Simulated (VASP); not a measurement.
The system is NaCl.

```
Na Cl
1.0
     0.00000    2.80270    2.80270
     2.85875    0.00000    2.80270
     2.85875    2.80270    0.00000
Na Cl
1 1
Direct
  0.00000 0.00000 0.00000
  0.50000 0.50000 0.50000
```

This cell differs from its parent crystal: uniaxial x strain +2.0%.

Base run:

* Program: VASP 6.6.1
* Functional: r2SCAN
* Potentials or basis: VASP PAW PBE potentials, release 64 (Na_pv, Cl)
* Cutoff: 520 eV
* k mesh: 8 × 8 × 8
* Occupations: gaussian, width 0.01 eV
* Spin: no spin polarisation

Its results: band gap on the k mesh 5.91 eV; pressure -0.7 GPa.

Task: The run is repeated on the same cell with these changes: functional from r2SCAN to PBE; occupations from gaussian, width 0.01 eV to fermi-dirac, width 0.02 eV. What comes out?

Result: Band gap on the k mesh 5.09 eV; pressure 0.7 GPa.

Caveats: the PAW data sets were made with another functional, which shifts forces and pressure a little (at least some runs).

A k mesh can miss the band edges.

Wall-clock times with 2 atoms in the input: PBE single point, 17 s; r2SCAN single point, 90 s. They ran on one MPI rank of AMD EPYC 9R45 (Zen 5). Launch command: `mpirun -np 1 vasp_std > vasp.out`. Each time covers all that its run computed. The hosts were shared with other jobs, which can slow a run.
